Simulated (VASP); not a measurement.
Set up this calculation in VASP 6.6.1, as the native input.

```yaml
Task: single point
Functional: r2SCAN
Potentials_or_basis: VASP PAW PBE potentials, release 64 (Zr_sv, Co, C)
Cutoff: 520 eV
k_mesh: 8 × 8 × 11
Occupations: gaussian, width 0.0871 eV
Spin: no spin polarisation
Dipole_correction: no
Further_INCAR_settings: ALGO = Normal; EDIFF = 1e-06; NBANDS = 32
```

The system is ZrCo3C2.

```
Zr Co C
1.0
     2.41776    4.18769    0.00000
    -2.41776    4.18769    0.00000
     0.00000    0.00000    3.02581
Zr Co C
1 3 2
Direct
  0.00000 0.00000 0.00000
  0.50000 0.50000 0.50000
  0.50000 0.00000 0.50000
  0.00000 0.50000 0.50000
  0.33330 0.33340 0.00000
  0.66660 0.66670 0.00000
```

These files were run (other wordings do the same):

POSCAR

```
ZrCo3C2
1.0
    2.4177640000      4.1876890000      0.0000000000
   -2.4177640000      4.1876890000      0.0000000000
    0.0000000000      0.0000000000      3.0258100000
Zr Co C
1 3 2
Direct
    0.0000000000      0.0000000000      0.0000000000
    0.5000000000      0.5000000000      0.5000000000
    0.5000000000      0.0000000000      0.5000000000
    0.0000000000      0.5000000000      0.5000000000
    0.3333000000      0.3334000000      0.0000000000
    0.6666000000      0.6667000000      0.0000000000
```

INCAR.step1

```
SYSTEM = ZrCo3C2
PREC = Accurate ; ENCUT = 520
ISMEAR = 0 ; SIGMA = 0.0871
LREAL = .FALSE. ; LASPH = .TRUE.
NELM = 100 ; NBANDS = 32
GGA = PE ; ALGO = Normal
EDIFF = 1E-4 ; LWAVE = .TRUE.
LCHARG = .FALSE.
```

INCAR.step2

```
SYSTEM = ZrCo3C2
PREC = Accurate ; ENCUT = 520
EDIFF = 1E-6 ; ISMEAR = 0
SIGMA = 0.0871 ; LREAL = .FALSE.
LASPH = .TRUE. ; NELM = 100
ALGO = Normal ; ISIF = 2
LWAVE = .FALSE. ; LCHARG = .FALSE.
METAGGA = R2SCAN ; LMIXTAU = .TRUE.
NBANDS = 32 ; ISTART = 1
```

KPOINTS

```
Automatic mesh
0
G
  8 8 11
  0 0 0
```

Potentials or basis: VASP PAW PBE potentials, release 64 (Zr_sv, Co, C).

The run is started by

```console
$ cat potpaw_PBE.64/Zr_sv/POTCAR potpaw_PBE.64/Co/POTCAR potpaw_PBE.64/C/POTCAR > POTCAR
$ cp INCAR.step1 INCAR
$ mpirun -np 1 vasp_std > vasp.out
$ cp INCAR.step2 INCAR
$ mpirun -np 1 vasp_std > vasp.out
```

It gave:

```
Pressure               : -13.4 GPa
Band gap on the k mesh : zero (an odd number of electrons rules out a gap without spin polarisation)
```

Caveat: the cell stands under tension; the PAW data sets were made with another functional, which shifts forces and pressure a little; the run has no spin polarisation.

Run time: 14 min on 1 thread of Intel Xeon 8259CL, on a shared host, peak memory 0.35 GiB.
